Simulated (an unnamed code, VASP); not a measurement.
## CaTeI3 in VASP and in the unnamed code

```
Ca Te I
1.0
     4.11987    2.37861    3.46149
    -4.11987    2.37861    3.46149
     0.00000   -4.75721    3.46149
Ca Te I
1 1 3
Direct
  0.00130 0.00130 0.00130
  0.47708 0.47708 0.47708
  0.02867 0.50547 0.50547
  0.50547 0.50547 0.02867
  0.50547 0.02867 0.50547
```

Change from the starting cell: species swapped into the CsGeBr3 type (R3m, No. 160).

Alike in both runs: task relaxation of cell and atoms; functional PBE; k mesh 3 × 3 × 3; occupations gaussian, width 0.1 eV; no spin polarisation.

|  | VASP | unnamed code |
| --- | --- | --- |
| version | VASP 6.6.1 | unnamed code |
| potentials or method | VASP PAW PBE potentials, release 64 (Ca_sv, Te, I), cutoff 600 eV | scalar-relativistic, plane waves, PAW |
| valence electrons in the cell | 37 | 77 |

The unnamed code gave:

* gap on the k mesh at the Fermi level, each at its own relaxed structure (eV): none
* relaxed volume (Å³/atom): 61.70
* relaxed length of the cell vector where the two differ most in proportion (Å): 6.758

Task: Which values does VASP return?

Result: gap on the k mesh at the Fermi level, each at its own relaxed structure (eV): none; relaxed volume (Å³/atom): 60.94; relaxed length of the cell vector where the two differ most in proportion (Å): 6.738.

A gap of «none» marks a metal or a gap that the smearing closes. VASP's potentials hold 37 valence electrons a cell and the unnamed code's 77, so a difference there can come from the potentials and not from the codes.

Spin-orbit coupling is off throughout. Noted on VASP's run: the volume moved by over 15 %.

How long it took:

|  | VASP | unnamed code |
| --- | --- | --- |
| wall time | not given | 169 s |
| run on | 1 core | 1 thread |
| processor | Intel Xeon 6975P-C (Granite Rapids) | Arm Neoverse V1 |
| launch command | `mpirun -np 1 vasp_std > vasp.out` | `dft run input.yaml --threads 1 --pin off --max-ram 2560MiB --backend cpu --events-out ev --progress --plain --runs-dir out` |

Each time is that of a single run on a host shared with other jobs, which can slow it. The unnamed code's time covers its whole relaxation, of 20 steps. The unnamed code was a development build. These times show the scale of the cost.
